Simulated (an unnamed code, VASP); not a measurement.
**Two plane-wave programs on CdHgS2**

```
Cd S Hg
1.0
    -2.91961    2.91961    5.85260
     2.91961   -2.91961    5.85260
     2.91961    2.91961   -5.85260
Cd S Hg
2 4 2
Direct
  0.00000 0.00000 0.00000
  0.75000 0.25000 0.50000
  0.37500 0.37144 0.49644
  0.12144 0.62500 0.99644
  0.87500 0.87856 0.50356
  0.62856 0.12500 0.00356
  0.50000 0.50000 0.00000
  0.25000 0.75000 0.50000
```

Alike in both runs: task single point; functional r2SCAN; k mesh 6 × 6 × 6; no spin polarisation.

|  | VASP | unnamed code |
| --- | --- | --- |
| version | VASP 6.6.1 | unnamed code |
| potentials or method | VASP PAW PBE potentials, release 64 (Cd, S, Hg) | plane waves, PAW |
| plane-wave cutoff (eV) | 520 | 500 |
| occupations | gaussian, width 0.01 eV | fixed |
| valence electrons in the cell | 72 | 104 |

The unnamed code gave:

| Property | Result |
| --- | --- |
| gap on the k mesh at the Fermi level (eV) | 0.69 |
| pressure (GPa) | 1.9 |

Task: Which values does VASP return?

Result: gap on the k mesh at the Fermi level (eV): 0.69; pressure (GPa): 2.2.

VASP's potentials were made for PBE, not for r2SCAN. VASP's potentials hold 72 valence electrons a cell and the unnamed code's 104, so a difference there can come from the potentials and not from the codes.

Spin-orbit coupling is off throughout.

How long it took:

|  | VASP | unnamed code |
| --- | --- | --- |
| wall time | not given | 37 s |
| run on | 1 core | 2 threads |
| processor | virtual AMD Turin | Arm Neoverse V1 |
| launch command | `mpirun -np 1 vasp_std > vasp.out` | `dft run input.yaml --threads 2 --pin off --max-ram 3686MiB --backend cpu --events-out ev --progress --plain --runs-dir out` |

Each time is that of a single run on a host shared with other jobs, which can slow it. A time includes anything else that the run computed. The unnamed code was a development build.
